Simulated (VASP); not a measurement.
Input of a VASP 6.6.1 run:

Contents of INCAR:

```
SYSTEM = BaLi7F9
ALGO = Normal ; EDIFF = 1E-6
EDIFFG = -0.04 ; ENCUT = 600
GGA = PE ; IBRION = 2
ISIF = 3 ; ISMEAR = 0
ISYM = 0 ; LASPH = .TRUE.
LCHARG = .FALSE. ; LREAL = Auto
LWAVE = .FALSE. ; NELM = 80
NSW = 90 ; PREC = Accurate
SIGMA = 0.1
```

KPOINTS

```
Automatic mesh
0
Gamma
  2 2 2
  0.5 0.5 0.5
```

The input POSCAR:

```
BaLi7F9
1.0
    5.6029570000      0.0278370000     -0.0374620000
    0.0278370000      5.7534950000     -0.0718080000
   -0.0374620000     -0.0718080000      5.5402340000
Ba F Li
1 9 7
Direct
    0.7845452804      0.0137334703      0.6860063871
    0.6597181260      0.6460780055      0.4321614250
    0.0034738023      0.3974620565      0.5529104733
    0.2678708025      0.5386603589      0.2131815806
    0.7963635748      0.6246020518      0.9506316232
    0.3270939998      0.7640093195      0.7421369906
    0.4981658397      0.1129725056      0.2489732706
    0.4766391053      0.2976754166      0.8303506125
    0.0384885932      0.2005530679      0.9844385957
    0.0881549156      0.9148560341      0.3699908545
    0.1763976990      0.2362454239      0.3332627214
    0.9657608226      0.6048419825      0.2987069155
    0.5838849269      0.5531068836      0.7236442019
    0.5672095700      0.3956701615      0.1577268791
    0.1225337636      0.4873429420      0.8549247247
    0.3097101728      0.0150840836      0.9510306472
    0.3834233326      0.7916000444      0.3998565691
```

Potentials or basis: VASP PAW PBE potentials, release 64 (Ba_sv, F, Li_sv).

Command:

```console
$ cat potpaw_PBE.64/Ba_sv/POTCAR potpaw_PBE.64/F/POTCAR potpaw_PBE.64/Li_sv/POTCAR > POTCAR
$ mpirun -np 1 vasp_std > vasp.out
```

**Question.** What does it give for the relaxed volume?

**Answer.** 12.23 Å³/atom.

**Question.** What does it give for the space group after relaxing (to 0.1 Å)?

**Answer.** P1 (No. 1).

**Question.** Estimate the relaxed cell.

**Answer.** a = 6.502 Å, b = 5.894 Å, c = 5.474 Å, α = 91.16°, β = 97.36°, γ = 91.18°.

Final structure:
```
CELL_PARAMETERS angstrom
6.49089 -0.06072 -0.38302
-0.07000 5.89298 -0.05708
-0.38056 -0.06265 5.46079
ATOMIC_POSITIONS crystal
Ba 0.78001 0.02784 0.66109
F 0.65420 0.61399 0.40902
F 0.01810 0.37957 0.52119
F 0.24851 0.55787 0.17769
F 0.85367 0.63731 0.92821
F 0.42564 0.80619 0.75151
F 0.44250 0.09890 0.30043
F 0.51548 0.29637 0.86606
F 0.08639 0.16495 0.97336
F 0.05913 0.90217 0.40480
Li 0.15535 0.19863 0.31632
Li 0.94260 0.61746 0.28238
Li 0.60080 0.56005 0.73964
Li 0.49707 0.41521 0.18736
Li 0.09504 0.47625 0.86270
Li 0.34580 0.04401 0.94402
Li 0.32916 0.79773 0.40415
```

Caveat: the k points lie up to 0.58 Å⁻¹ apart in the final cell; the cutoff is under 1.25 times the usual one of these potentials, so pressure, stress and relaxed cells hold a basis-set (Pulay) error; the volume moved by over 15 % at a fixed basis, so the end points are rough.

The PBE cell relaxation behind this (17 atoms in its input) took 46 min (wall time) on one MPI rank of Intel Xeon 8259CL. The host was shared with other jobs.
